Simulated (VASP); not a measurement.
**MgCdF4: single point with PBE**

MgCdF4:

```xyz
6
Lattice="4.6526 0.0000 0.0000 0.0000 4.6526 0.0000 0.0000 0.0000 4.6526" Properties=species:S:1:pos:R:3 pbc="T T T"
Mg    2.3263    2.3263    2.3263
Cd    0.0000    0.0000    0.0000
F     1.2373    1.2373    3.4153
F     1.2373    3.4153    1.2373
F     3.4153    1.2373    1.2373
F     3.4153    3.4153    3.4153
```

The cell was generated, and may not be a known phase.

```yaml
Program: VASP 6.6.1
Task: single point
Functional: PBE
Potentials_or_basis: VASP PAW PBE potentials, release 64 (Mg, Cd, F)
Cutoff: 520 eV
k_mesh: 6 × 6 × 6
Occupations: gaussian, width 0.02 eV
Spin: no spin polarisation
Dipole_correction: no
Further_INCAR_settings: ALGO = Normal; EDIFF = 1e-06; NBANDS = 30
```

```json
{
  "Pressure": "0.2 GPa",
  "Largest force": "0.119 eV/Å",
  "Band gap on the k mesh": "4.12 eV (least direct gap 4.23 eV)"
}
```

Forces on the atoms (eV/Å):
```
Mg   0.000  0.000  0.000
Cd   0.000  0.000  0.000
F    0.068  0.068 -0.068
F    0.068 -0.068  0.068
F   -0.068  0.068  0.068
F   -0.068 -0.068 -0.068
```

Levels at points of the mesh, in eV from the valence-band top:
| k point | band 17 | band 18 | band 19 | band 20 | band 21 | band 22 | band 23 | band 24 | band 25 | band 26 |
| --- | --- | --- | --- | --- | --- | --- | --- | --- | --- | --- |
| (0.00, 0.00, 0.00) | -0.46 | -0.46 | -0.11 | -0.11 | -0.11 | 4.12 | 9.94 | 9.94 | 9.94 | 11.45 |
| (0.50, 0.00, 0.00) | -0.48 | -0.47 | -0.47 | -0.19 | -0.19 | 5.72 | 7.60 | 10.97 | 10.97 | 12.60 |
| (0.50, 0.50, 0.00) | -0.52 | -0.35 | -0.29 | -0.29 | 0.00 | 6.43 | 9.22 | 9.22 | 10.16 | 12.46 |
| (0.50, 0.50, 0.50) | -0.21 | -0.21 | -0.21 | -0.15 | -0.15 | 6.68 | 10.10 | 10.10 | 10.10 | 11.46 |

Wall time 47 s on 1 thread of Intel Xeon 8481C (shared host), peak memory 0.23 GiB.

A k mesh can miss the band edges.
